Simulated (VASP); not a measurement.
# Mo (Im-3m) in VASP: a series of runs

Runs on Mo. Level: PBEsol. Tasks: elastic constants.

Everything below comes from runs of VASP 6.6.1. Logs are shortened: lines on timing, memory, paths and dates and some standing lists are left out, and cuts for length are marked.

## Step 1: The cell of the first run

The structure is cubic, space group Im-3m (No. 229). The conventional cell has a = 3.092 Å, b = 3.092 Å, c = 3.092 Å, α = 90.00°, β = 90.00°, γ = 90.00°. Mo (site symmetry m-3m) has 14 Mo at 2.68 to 3.09 Å within 3.5 Å.

## Step 2: Elastic constants, PBEsol

INCAR reads:

```
PREC = Accurate
ENCUT = 500
EDIFF = 1E-8
ISMEAR = -1
SIGMA = 0.15
LREAL = F
LASPH = T
NELM = 120
ALGO = Normal
ISIF = 3
LWAVE = F
LCHARG = F
GGA = PS
IBRION = 6
NFREE = 2
POTIM = 0.015
NSW = 1
GGA_COMPAT = F
```

KPOINTS reads:

```
regular mesh
0
Gamma
  20 20 20
```

POSCAR reads:

```
Mo
1.0
   -1.5461128410      1.5461128410      1.5461128410
    1.5461128410     -1.5461128410      1.5461128410
    1.5461128410      1.5461128410     -1.5461128410
Mo
1
Direct
    0.0000000000      0.0000000000      0.0000000000
```

Potentials or basis: VASP PAW PBE potentials, release 64 (Mo_sv).

The run is started by

```bash
$ cat potpaw_PBE.64/Mo_sv/POTCAR > POTCAR
$ mpirun -np 1 vasp_std > vasp.out
```

OUTCAR:

```text
PREC = Accurate
   ENCUT = 500
   EDIFF = 1E-8
   ISMEAR = -1
   LREAL = F
   LASPH = T
   NELM = 120
   ISIF = 3
   GGA = PS
   IBRION = 6
   NFREE = 2
   POTIM = 0.015
   NSW = 1

 ion  position               nearest neighbor table
   1  0.000  0.000  0.000-

  LATTYP: Found a body centered cubic cell.
 ALAT       =     3.0922256820

  Lattice vectors:

 A1 = (  -1.5461128410,   1.5461128410,   1.5461128410)
 A2 = (   1.5461128410,  -1.5461128410,   1.5461128410)
 A3 = (   1.5461128410,   1.5461128410,  -1.5461128410)

Analysis of symmetry for initial positions (statically):
=====================================================================
 Subroutine PRICEL returns:
 Original cell was already a primitive cell.

 Routine SETGRP: Setting up the symmetry group for a
 body centered cubic supercell.

 Subroutine GETGRP returns: Found 48 space group operations
 (whereof 48 operations were pure point group operations)
 out of a pool of 48 trial point group operations.

The static configuration has the point symmetry O_h .

Analysis of symmetry for dynamics (positions and initial velocities):
=====================================================================
 Subroutine PRICEL returns:
 Original cell was already a primitive cell.

 Routine SETGRP: Setting up the symmetry group for a
 body centered cubic supercell.

 Subroutine GETGRP returns: Found 48 space group operations
 (whereof 48 operations were pure point group operations)
 out of a pool of 48 trial point group operations.

The dynamic configuration has the point symmetry O_h .

 Subroutine INISYM returns: Found 48 space group operations
 (whereof 48 operations are pure point group operations),
 and found     1 'primitive' translations

----------------------------------------------------------------------------------------

[... 337 lines left out ...]
      4     -20.9657      2.00000
      5       5.9221      2.00000
      6      11.9055      1.99989
      7      11.9055      1.99989
      8      11.9055      1.99989
      9      15.1345      0.00002
     10      15.1345      0.00002
     11      28.2663      0.00000
[... 309 lines left out ...]
 k-point    24 :       0.2500    0.1000    0.0000
  band No.  band energies     occupation
      1     -47.5902      2.00000
      2     -22.1091      2.00000
      3     -21.3383      2.00000
      4     -21.0347      2.00000
      5       8.4411      2.00000
      6      10.3943      2.00000
      7      11.6601      1.99998
      8      14.4777      0.00132
      9      15.7031      0.00000
     10      16.2011      0.00000
     11      27.9535      0.00000

 [... further k-points ...]

------------------------ aborting loop because EDIFF is reached ----------------------------------------

  FORCE on cell =-STRESS in cart. coord.  units (eV):
  Direction    XX          YY          ZZ          XY          YZ          ZX
  --------------------------------------------------------------------------------------
  -------------------------------------------------------------------------------------
  Total        1.0789041      1.0789041      1.0789041     -0.0000000      0.0000000      0.0000000
  in kB      116.9256747    116.9256747    116.9256747     -0.0000000      0.0000000      0.0000000
  external PRESSURE =     116.9256747 kB  Pullay stress =       0.0000000 kB
[... 16 lines left out ...]
  FREE ENERGIE OF THE ION-ELECTRON SYSTEM (eV)
  ---------------------------------------------------
  free  energy   TOTEN  =       -11.7818194600 eV

  energy  without entropy=      -11.7356949273  energy(sigma->0) =      -11.75875719

 INTERNAL STRAIN TENSORS FROM STRAINED CELLS
 ============================================

 INTERNAL STRAIN TENSOR FOR ION    1 for displacements in x,y,z  (eV/Angst):
          X           Y           Z          XY          YZ          ZX
  --------------------------------------------------------------------------------
  x    -0.00000    -0.00000     0.00000     0.00000     0.00000     0.00000
  y     0.00000    -0.00000     0.00000    -0.00000    -0.00000    -0.00000
  z     0.00000     0.00000     0.00000     0.00000    -0.00000     0.00000

 INTERNAL STRAIN TENSORS FROM DISPLACED ATOMS
 ============================================

 INTERNAL STRAIN TENSOR FOR ION    1 for displacements in x,y,z  (eV/Angst):
          X           Y           Z          XY          YZ          ZX
  --------------------------------------------------------------------------------
  x     0.00000     0.00000     0.00000     0.00000     0.00000     0.00000
  y     0.00000     0.00000     0.00000     0.00000     0.00000     0.00000
  z     0.00000     0.00000     0.00000     0.00000     0.00000     0.00000

 Eigenvectors and eigenvalues of the dynamical matrix
 ----------------------------------------------------

   1 f/i=    0.000000 THz     0.000000 2PiTHz    0.000000 cm-1     0.000000 meV
             X         Y         Z           dx          dy          dz
      0.000000  0.000000  0.000000    -0.603753    0.797172    0.000000

   2 f/i=    0.000000 THz     0.000000 2PiTHz    0.000000 cm-1     0.000000 meV
             X         Y         Z           dx          dy          dz
      0.000000  0.000000  0.000000     0.000000    0.000000    1.000000

   3 f/i=    0.000000 THz     0.000000 2PiTHz    0.000000 cm-1     0.000000 meV
             X         Y         Z           dx          dy          dz
      0.000000  0.000000  0.000000    -0.797172   -0.603753    0.000000

--------------------------------------------------------------------------------------------------------

 ELASTIC MODULI CONTR FROM IONIC RELAXATION (kBar)
 Direction    XX          YY          ZZ          XY          YZ          ZX
 --------------------------------------------------------------------------------
 XX           0.0000      0.0000      0.0000      0.0000      0.0000      0.0000
 YY           0.0000      0.0000      0.0000      0.0000      0.0000      0.0000
 ZZ           0.0000      0.0000      0.0000      0.0000      0.0000      0.0000
 XY           0.0000      0.0000      0.0000      0.0000      0.0000      0.0000
 YZ           0.0000      0.0000      0.0000      0.0000      0.0000      0.0000
 ZX           0.0000      0.0000      0.0000      0.0000      0.0000      0.0000
 --------------------------------------------------------------------------------

 TOTAL ELASTIC MODULI (kBar)
 Direction    XX          YY          ZZ          XY          YZ          ZX
 --------------------------------------------------------------------------------
 XX        5450.5071   2001.9548   2001.9548      0.0000      0.0000      0.0000
 YY        2001.9548   5450.5071   2001.9548     -0.0000      0.0000     -0.0000
 ZZ        2001.9548   2001.9548   5450.5071     -0.0000      0.0000     -0.0000
 XY           0.0000     -0.0000     -0.0000   1220.7356      0.0000      0.0000
 YZ           0.0000      0.0000      0.0000      0.0000   1220.7356      0.0000
 ZX           0.0000     -0.0000     -0.0000      0.0000      0.0000   1220.7356
 --------------------------------------------------------------------------------
```

OSZICAR:

```text
N       E                     dE             d eps       ncg     rms          rms(c)
DAV:   1     0.870030148643E+02    0.87003E+02   -0.81267E+03  5688   0.127E+03
DAV:   2    -0.112060399457E+02   -0.98209E+02   -0.94995E+02  6127   0.337E+02
DAV:   3    -0.124898460964E+02   -0.12838E+01   -0.12733E+01  6497   0.384E+01
[... 162 lines left out ...]
DAV:   3    -0.117818077659E+02    0.57294E-03   -0.19574E-03  6271   0.670E-01    0.151E-02
DAV:   4    -0.117818164939E+02   -0.87280E-05   -0.92568E-05  6210   0.122E-01    0.611E-03
DAV:   5    -0.117818183796E+02   -0.18856E-05   -0.12770E-06  6382   0.169E-02    0.193E-03
DAV:   6    -0.117818194360E+02   -0.10564E-05   -0.17843E-07  6190   0.657E-03    0.649E-04
DAV:   7    -0.117818194659E+02   -0.29898E-07   -0.91564E-09  3683   0.126E-03    0.228E-05
DAV:   8    -0.117818194600E+02    0.58706E-08   -0.38182E-10  3080   0.272E-04
  15 F= -.11781819E+02 E0= -.11758757E+02  d E =-.461245E-01
```

stdout:

```text
POSCAR found type information on POSCAR Mo
 POSCAR found :  1 types and       1 ions
 scaLAPACK will be used
 -----------------------------------------------------------------------------
|                                                                             |
|                                                                             |
|     You enforced a specific xc type in the INCAR file but a different       |
|     I HOPE YOU KNOW WHAT YOU ARE DOING!                                     |
|                                                                             |
 -----------------------------------------------------------------------------

 LDA part: xc-table for (Slater+PW92), standard interpolation
 POSCAR, INCAR and KPOINTS ok, starting setup
 FFT: planning ... GRIDC
 FFT: planning ... GRID_SOFT
 FFT: planning ... GRID
 WAVECAR not read
 entering main loop
 Found     1 degrees of freedom:
 Adding 6 more for cell shape distortion
 Finite differences POTIM= 0.01500 DOF=   7
 bond charge predicted
 Finite differences progress:
 bond charge predicted
 Finite differences progress:
 bond charge predicted
 Finite differences progress:
 bond charge predicted
 Finite differences progress:
 bond charge predicted
 Finite differences progress:
 bond charge predicted
 Finite differences progress:
 bond charge predicted
 Finite differences progress:
 bond charge predicted
 Finite differences progress:
 bond charge predicted
 Finite differences progress:
 bond charge predicted
 Finite differences progress:
 bond charge predicted
 Finite differences progress:
 bond charge predicted
 Finite differences progress:
 bond charge predicted
 Finite differences progress:
 bond charge predicted
 Finite differences progress:
```

Wall time 21 min (1 thread of Intel Xeon 6975P-C (Granite Rapids), shared host); peak memory 0.64 GiB.

What came out:

| Property | Result |
| --- | --- |
| Elastic constants C11, C12, C44 | 557, 212, 122 GPa |
| Voigt bulk modulus | 327 GPa |

Elastic tensor in Voigt notation (GPa, in the Cartesian axes of the cell as first typed):
```
557 212 212   0   0   0
212 557 212   0   0   0
212 212 557   0   0   0
  0   0   0 122   0   0
  0   0   0   0 122   0
  0   0   0   0   0 122
```

Clamped-ion elastic tensor (GPa):
```
557 212 212   0   0   0
212 557 212   0   0   0
212 212 557   0   0   0
  0   0   0 122   0   0
  0   0   0   0 122   0
  0   0   0   0   0 122
```

Note on the elastic constants: the cell is under a pressure of 11.7 GPa, the mean of the first three numbers on OUTCAR's first "in kB" line. That line isn't among those quoted here. VASP's IBRION = 6 tables leave the pressure out of the nine constants of the upper-left block (C11, C12, …, C33). This is a convention, and it matters only for a stressed cell: the moduli and the test of stability need the slopes of stress against strain, which include it. So 11.7 GPa was added to those nine, and the others, such as C44, are unchanged. That makes C11 557 GPa in place of 545, and the Voigt bulk modulus 327 GPa in place of 315. The table in the OUTCAR excerpt is as VASP printed it.

Caveat: the cell is under stress, which shifts elastic constants; the PAW data sets were made with another functional, which shifts forces and pressure a little.

## Step 3: Elastic constants, PBEsol

This run uses another cell than the first one, of 15.07 Å³/atom.

Edit INCAR of step 2 so:

```diff
@@ -11,3 +11,3 @@
 LWAVE = F
-LCHARG = F
+LCHARG = T
 GGA = PS
```

KPOINTS reads:

```
Automatic mesh
0
Gamma
  20 20 20
```

POSCAR reads:

```
Mo
1.0
   -1.5560737589      1.5560737589      1.5560737589
    1.5560737589     -1.5560737589      1.5560737589
    1.5560737589      1.5560737589     -1.5560737589
Mo
1
Direct
    0.0000000000      0.0000000000      0.0000000000
```

Potentials or basis: VASP PAW PBE potentials, release 64 (Mo_sv).

The run is started by

```bash
$ cat potpaw_PBE.64/Mo_sv/POTCAR > POTCAR
$ mpirun -np 1 vasp_std > vasp.out
```

Run time: 21 min. Hardware: 1 thread of Intel Xeon 6975P-C (Granite Rapids), shared host; peak memory 0.66 GiB.

Results (log left out):

* Elastic constants C11, C12, C44: 523, 192, 114 GPa
* Voigt bulk modulus: 303 GPa

Elastic tensor in Voigt notation (GPa, in the Cartesian axes of the cell as first typed):
```
523 192 192   0   0   0
192 523 192   0   0   0
192 192 523   0   0   0
  0   0   0 114   0   0
  0   0   0   0 114   0
  0   0   0   0   0 114
```

Clamped-ion elastic tensor (GPa):
```
523 192 192   0   0   0
192 523 192   0   0   0
192 192 523   0   0   0
  0   0   0 114   0   0
  0   0   0   0 114   0
  0   0   0   0   0 114
```

Note on the elastic constants: here the cell is under a pressure of 5.6 GPa, so 5.6 GPa was added to the nine constants of the upper-left block (C11, C12, …, C33). That makes C11 523 GPa in place of 517, and the Voigt bulk modulus 303 GPa in place of 297.

Caveat: the cell is under stress, which shifts elastic constants; the PAW data sets were made with another functional, which shifts forces and pressure a little.
